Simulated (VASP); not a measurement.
# Mo (Im-3m) in VASP: further runs, part 2 of 2

VASP 6.6.1.

### 4 Relaxation of cell and atoms, PBE

INCAR reads:

```
SYSTEM = Mo
PREC = Accurate
ENCUT = 600
EDIFF = 1E-6
ISMEAR = 0
SIGMA = 0.3
LREAL = .False.
LASPH = .True.
NELM = 80
ALGO = Fast
ISIF = 3
LWAVE = .False.
LCHARG = .False.
GGA = PE
IBRION = 2
NSW = 80
EDIFFG = -0.005
```

KPOINTS reads:

```
regular mesh
0
Gamma
  24 24 24
  0 0 0
```

POSCAR reads:

```
Mo
1.0
   -1.5800000000      1.5800000000      1.5800000000
    1.5800000000     -1.5800000000      1.5800000000
    1.5800000000      1.5800000000     -1.5800000000
Mo
1
Direct
    0.0000000000      0.0000000000      0.0000000000
```

Potentials or basis: VASP PAW PBE potentials, release 64 (Mo_sv).

On the command line:

```
cat potpaw_PBE.64/Mo_sv/POTCAR > POTCAR
mpirun -np 1 vasp_std > vasp.out
```

OUTCAR:

```text
SYSTEM = Mo
   PREC = Accurate
   ENCUT = 600
   EDIFF = 1E-6
   ISMEAR = 0
   LREAL = .False.
   LASPH = .True.
   NELM = 80
   ISIF = 3
   GGA = PE
   IBRION = 2
   NSW = 80
   EDIFFG = -0.005

 ion  position               nearest neighbor table
   1  0.000  0.000  0.000-

  LATTYP: Found a body centered cubic cell.
 ALAT       =     3.1600000000

  Lattice vectors:

 A1 = (  -1.5800000000,   1.5800000000,   1.5800000000)
 A2 = (   1.5800000000,  -1.5800000000,   1.5800000000)
 A3 = (   1.5800000000,   1.5800000000,  -1.5800000000)

Analysis of symmetry for initial positions (statically):
=====================================================================
 Subroutine PRICEL returns:
 Original cell was already a primitive cell.

 Routine SETGRP: Setting up the symmetry group for a
 body centered cubic supercell.

 Subroutine GETGRP returns: Found 48 space group operations
 (whereof 48 operations were pure point group operations)
 out of a pool of 48 trial point group operations.

The static configuration has the point symmetry O_h .

Analysis of symmetry for dynamics (positions and initial velocities):
=====================================================================
 Subroutine PRICEL returns:
 Original cell was already a primitive cell.

 Routine SETGRP: Setting up the symmetry group for a
 body centered cubic supercell.

 Subroutine GETGRP returns: Found 48 space group operations
 (whereof 48 operations were pure point group operations)
 out of a pool of 48 trial point group operations.

The dynamic configuration has the point symmetry O_h .

 Subroutine INISYM returns: Found 48 space group operations
 (whereof 48 operations are pure point group operations),
 and found     1 'primitive' translations

[... 143 lines left out ...]
  energy without entropy =      -10.92073134  energy(sigma->0) =      -10.93527003

------------------------ aborting loop because EDIFF is reached ----------------------------------------

  FORCE on cell =-STRESS in cart. coord.  units (eV):
  Direction    XX          YY          ZZ          XY          YZ          ZX
  --------------------------------------------------------------------------------------
  -------------------------------------------------------------------------------------
  Total        0.0723189      0.0723189      0.0723189      0.0000000      0.0000000      0.0000000
  in kB        7.3439763      7.3439763      7.3439763      0.0000000      0.0000000      0.0000000
  external PRESSURE =       7.3439763 kB  Pullay stress =       0.0000000 kB
[... 86 lines left out ...]
  FREE ENERGIE OF THE ION-ELECTRON SYSTEM (eV)
  ---------------------------------------------------
  free  energy   TOTEN  =       -10.9498980453 eV

  energy  without entropy=      -10.9207694320  energy(sigma->0) =      -10.93533374

[... ionic steps 4 to 7 ...]

--------------------------------------- Ionic step        8  -------------------------------------------

 number of electron      14.0000002 magnetization

------------------------ aborting loop because EDIFF is reached ----------------------------------------
[... 65 lines left out ...]
--------------------------------------- Ionic step       10  -------------------------------------------

 number of electron      14.0000002 magnetization

 Free energy of the ion-electron system (eV)
  ---------------------------------------------------
  ext. energy  EPLUGINS =         0.00000000
  ---------------------------------------------------
  free energy    TOTEN  =       -10.94989768 eV

  energy without entropy =      -10.92077339  energy(sigma->0) =      -10.93533554

 E-fermi :  12.4051     XC(G=0): -13.3223

 val. band max:       12.4042649666   @ k =  -0.3333   0.3333   0.2500
 cond. band min:      12.4053286908   @ k =  -0.1667   0.2083   0.0833
 fundamental gap:      0.0010637243
 Fermi energy:        12.4051264499

 k-point     1 :       0.0000    0.0000    0.0000
  band No.  band energies     occupation
      1     -48.8771      2.00000
      2     -22.1713      2.00000
      3     -22.1713      2.00000
      4     -22.1713      2.00000
      5       5.2053      2.00000
      6      11.0602      2.00000
      7      11.0602      2.00000
      8      11.0602      2.00000
      9      14.0416      0.00000
     10      14.0416      0.00000
     11      27.2143      0.00000
[... 309 lines left out ...]
 k-point    24 :       0.4583    0.0417    0.0000
  band No.  band energies     occupation
      1     -48.6248      2.00000
      2     -23.5066      2.00000
      3     -22.6066      2.00000
      4     -22.1917      2.00000
      5       7.2088      2.00000
      6       9.0796      2.00000
      7      13.5727      0.00000
      8      14.0586      0.00000
      9      14.8898      0.00000
     10      17.1605      0.00000
     11      23.8691      0.00000

 [... further k-points ...]

------------------------ aborting loop because EDIFF is reached ----------------------------------------

  FORCE on cell =-STRESS in cart. coord.  units (eV):
  Direction    XX          YY          ZZ          XY          YZ          ZX
  --------------------------------------------------------------------------------------
  -------------------------------------------------------------------------------------
  Total       -0.0024482     -0.0024482     -0.0024482      0.0000000      0.0000000      0.0000000
  in kB       -0.2479285     -0.2479285     -0.2479285      0.0000000      0.0000000      0.0000000
  external PRESSURE =      -0.2479285 kB  Pullay stress =       0.0000000 kB
[... 16 lines left out ...]
  FREE ENERGIE OF THE ION-ELECTRON SYSTEM (eV)
  ---------------------------------------------------
  free  energy   TOTEN  =       -10.9498976811 eV

  energy  without entropy=      -10.9207733931  energy(sigma->0) =      -10.93533554

 reached required accuracy - stopping structural energy minimisation
```

CONTCAR:

```text
Mo
   1.00000000000000
    -1.5814577709862327    1.5814577709862327    1.5814577709862327
     1.5814577709862327   -1.5814577709862327    1.5814577709862327
     1.5814577709862327    1.5814577709862327   -1.5814577709862327
  Mo
     1
Direct
     0.0000000000000000    0.0000000000000000    0.0000000000000000

  0.00000000E+00  0.00000000E+00  0.00000000E+00
```

It took 3.3 min on 1 thread of Intel Xeon Platinum 8259CL at 2.50GHz (Skylake/Cascade Lake), shared host; peak memory 0.22 GiB.

What came out:

```
Free energy                           : -10.9499 eV
Relaxed volume                        : 15.82 Å³/atom
Relaxed cell                          : a = 2.739 Å, b = 2.739 Å, c = 2.739 Å, α = 109.47°, β = 109.47°, γ = 109.47°
Space group after relaxing (to 0.1 Å) : Im-3m (No. 229)
Energy gained by relaxing             : 0.1 meV/atom
Ionic steps                           : 10
Pressure after relaxing               : 0.0 GPa
Band gap on the k mesh                : zero (bands 7 and 8 overlap by 5.25 eV)
```

Final structure:
```
CELL_PARAMETERS angstrom
-1.58146 1.58146 1.58146
1.58146 -1.58146 1.58146
1.58146 1.58146 -1.58146
ATOMIC_POSITIONS crystal
Mo 0.00000 0.00000 0.00000
```

Caveat: so wide a smearing shifts energies and pressures.

### 5 Relaxation of cell and atoms, PBE

INCAR reads:

```
SYSTEM = Mo
PREC     = Accurate       ! precision mode
ENCUT    = 600            ! plane-wave cutoff, eV
EDIFF    = 1E-7           ! SCF threshold, eV
ISMEAR   = 0              ! smearing method
SIGMA    = 0.3            ! smearing width, eV
LREAL    = .False.        ! projectors in reciprocal space
LASPH    = .True.         ! aspherical terms in the spheres
NELM     = 80             ! most SCF steps
ALGO     = Fast           ! electronic algorithm
ISIF     = 3              ! what is computed and relaxed
LWAVE    = .False.        ! write WAVECAR
LCHARG   = .False.        ! write CHGCAR
GGA      = PE             ! functional
IBRION   = 2              ! ionic algorithm
NSW      = 80             ! ionic steps
EDIFFG   = -0.005         ! ionic threshold
```

KPOINTS reads:

```
regular mesh
0
Gamma
  32 32 32
  0 0 0
```

POSCAR is that of step 4.

On the command line:

```
cat potpaw_PBE.64/Mo_sv/POTCAR > POTCAR
mpirun -np 1 vasp_std > vasp.out
```

Run time: 5.6 min. Hardware: 1 thread of Intel Xeon Platinum 8259CL at 2.50GHz (Skylake/Cascade Lake), shared host; peak memory 0.32 GiB.

It converged, with:

| Quantity | Value |
| --- | --- |
| Free energy | -10.9496 eV |
| Relaxed volume | 15.82 Å³/atom |
| Relaxed cell | a = 2.739 Å, b = 2.739 Å, c = 2.739 Å, α = 109.47°, β = 109.47°, γ = 109.47° |
| Space group after relaxing (to 0.1 Å) | Im-3m (No. 229) |
| Energy gained by relaxing | 0.1 meV/atom |
| Ionic steps | 3 |
| Pressure after relaxing | 0.0 GPa |
| Band gap on the k mesh | zero (bands 7 and 8 overlap by 5.25 eV) |

Final structure:
```
Mo
1.0
    -1.58140    1.58140    1.58140
     1.58140   -1.58140    1.58140
     1.58140    1.58140   -1.58140
Mo
1
Direct
  0.00000 0.00000 0.00000
```

Levels at points of the mesh, in eV from the Fermi level:
```csv
k point,band 4,band 5,band 6,band 7,band 8,band 9,band 10,band 11
"(0.00, 0.00, 0.00)",-34.57,-7.19,-1.34,-1.34,-1.34,1.64,1.64,14.82
"(0.50, 0.00, 0.00)",-34.58,-5.25,-3.34,1.58,1.66,2.28,4.66,11.94
"(0.50, 0.50, 0.50)",-35.50,-5.35,-5.35,3.92,3.92,3.92,8.97,8.97
```

Caveat: so wide a smearing shifts energies and pressures.

### 6 Overview

```csv
task,cell,k mesh,cutoff (eV),gap on the mesh (eV),pressure (GPa),relaxed volume (Å³/atom)
single point,"a = 2.738 Å, angles 109.5°, 1 atom",24 × 24 × 24,520,none,0.5,-
single point,"a = 2.738 Å, angles 109.5°, 1 atom",32 × 32 × 32,520,none,0.5,-
relaxation of cell and atoms,"relaxed from a = 2.737 Å, angles 109.5°, 1 atom",24 × 24 × 24,600,none,0.0,15.82
relaxation of cell and atoms,"relaxed from a = 2.737 Å, angles 109.5°, 1 atom",32 × 32 × 32,600,none,0.0,15.82
```

Alike in all rows: level PBE; potentials or basis VASP PAW PBE potentials, release 64 (Mo_sv); no spin polarisation; smearing gaussian 0.3 eV.

Caveats: so wide a smearing shifts energies and pressures.

Absolute energies hang on the potentials; compare differences alone.
